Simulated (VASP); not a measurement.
Here is a VASP 6.6.1 calculation.

INCAR

```
SYSTEM = PbS
PREC = Accurate
ENCUT = 500
EDIFF = 1E-6
ISMEAR = 0
SIGMA = 0.01
LREAL = .False.
LASPH = .True.
NELM = 120
ALGO = Normal
ISIF = 2
LWAVE = .False.
LCHARG = .False.
GGA = PE
NBANDS = 17
GGA_COMPAT = .False.
```

KPOINTS

```
Automatic mesh
0
Gamma
  6 6 6
  0 0 0
```

File POSCAR:

```
PbS
1.0
    0.0000000000      2.8610205329      2.8610205329
    2.8610205329      0.0000000000      2.8610205329
    2.8610205329      2.8610205329      0.0000000000
Pb S
1 1
Direct
    0.0000000000      0.0000000000      0.0000000000
    0.5000000000      0.5000000000      0.5000000000
```

Potentials or basis: VASP PAW PBE potentials, release 64 (Pb_d, S).

The run is started by

```bash
$ cat potpaw_PBE.64/Pb_d/POTCAR potpaw_PBE.64/S/POTCAR > POTCAR
$ mpirun -np 1 vasp_std > vasp.out
```

Question: Estimate the band gap on the k mesh.

Answer: 0.09 eV.

Question: What does it give for the pressure?

Answer: 9.9 GPa.

Caveat: the cell stands under pressure; spin-orbit coupling is left out, which moves the levels of the heavy elements. A k mesh can miss the band edges.

Run time: the PBE single point behind this (2 atoms in its input) took 8.7 s of wall time on one MPI rank of Intel Xeon 8481C. The host was shared with other jobs.
